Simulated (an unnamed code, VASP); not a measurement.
## LaSc2F: VASP beside the unnamed code

Contents of INCAR:

```
SYSTEM = LaSc2F
PREC = Accurate
ENCUT = 520
EDIFF = 1E-7
ISMEAR = 0
SIGMA = 0.1
LREAL = .FALSE.
LASPH = .TRUE.
NELM = 150
ALGO = Normal
ISIF = 2
LWAVE = .FALSE.
LCHARG = .TRUE.
ISPIN = 2
MAGMOM = 0 1 1 0
LORBIT = 11
LMAXMIX = 6
GGA = PE
LELF = .TRUE.
LVHAR = .TRUE.
NBANDS = 32
```

File KPOINTS:

```
regular mesh
0
G
  4 4 4
  0 0 0
```

File POSCAR:

```
LaSc2F
1.0
    4.0770660748      0.0000000000      0.0000000000
    0.0000000000      4.0770660748      0.0000000000
    0.0000000000      0.0000000000      5.8498304795
La Sc F
1 2 1
Direct
    0.0000000000      0.0000000000      0.0000000000
    0.0000000000      0.0000000000      0.5000000000
    0.5000000000      0.5000000000      0.0000000000
    0.5000000000      0.5000000000      0.5000000000
```

Input for the unnamed code:

```yaml
crystal:
  lattice:
    - [4.0770660748, 0.0, 0.0]
    - [0.0, 4.0770660748, 0.0]
    - [0.0, 0.0, 5.8498304795]
  atoms:
    - { symbol: La, position: [0.0, 0.0, 0.0] }
    - { symbol: Sc, position: [0.0, 0.0, 0.5], spin: 1.0 }
    - { symbol: Sc, position: [0.5, 0.5, 0.0], spin: 1.0 }
    - { symbol: F, position: [0.5, 0.5, 0.5] }
basis:
  ecutwfc: 420
kpoints:
  mp_grid: { grid: [4, 4, 4] }
hamiltonian:
  xc: pbe
scf:
  occupations: { method: gaussian, width: 0.1 }
  lower_state_search: "off"
output:
  forces: true
  stress: true
  eigenvalues: true
  populations: true
magnetization:
  spin_polarized: true
```

Change from the starting cell: species swapped into the NaCeS2 type (P4/mmm, No. 123).

Alike in both runs: task single point; functional PBE; k mesh 4 × 4 × 4; occupations gaussian, width 0.1 eV; collinear spin.

```csv
,VASP,unnamed code
version,VASP 6.6.1,unnamed code
potentials or method,"VASP PAW PBE potentials, release 64 (La, Sc_sv, F)","scalar-relativistic, plane waves, PAW"
plane-wave cutoff (eV),520,420
valence electrons in the cell,40,40
```

The unnamed code gave:

```
gap on the k mesh at the Fermi level (eV)                     : none
pressure (GPa)                                                : 0.0
traceless stress, the component that is largest in VASP (GPa) : 0.18
net moment per atom (μB)                                      : 0.15
size of the moment on the site where the two differ most (μB) : 0.14
```

**Question.** Estimate VASP's values.

**Answer.** gap on the k mesh at the Fermi level (eV): none; pressure (GPa): 0.0; traceless stress, the component that is largest in VASP (GPa): 0.17; net moment per atom (μB): 0.15; size of the moment on the site where the two differ most (μB): 0.18.

Site moments also hang on the region over which each program counts them. A gap of «none» marks a metal or a gap that the smearing closes. The functional is the same, so the differences come from potentials, cutoffs and numerics.

The k mesh is coarse, so the values compare programs but aren't converged. Spin-orbit coupling is off throughout.

How long it took:

- unnamed code: 19 s of wall time on 1 thread of an Arm Neoverse V1, started by `dft run input.yaml --threads 1 --pin off --max-ram 2560MiB --backend cpu --events-out ev --progress --plain --runs-dir out`.

Each run was timed once on a shared host, so it is rough. A time includes anything else that the run computed. The unnamed code was a development build.
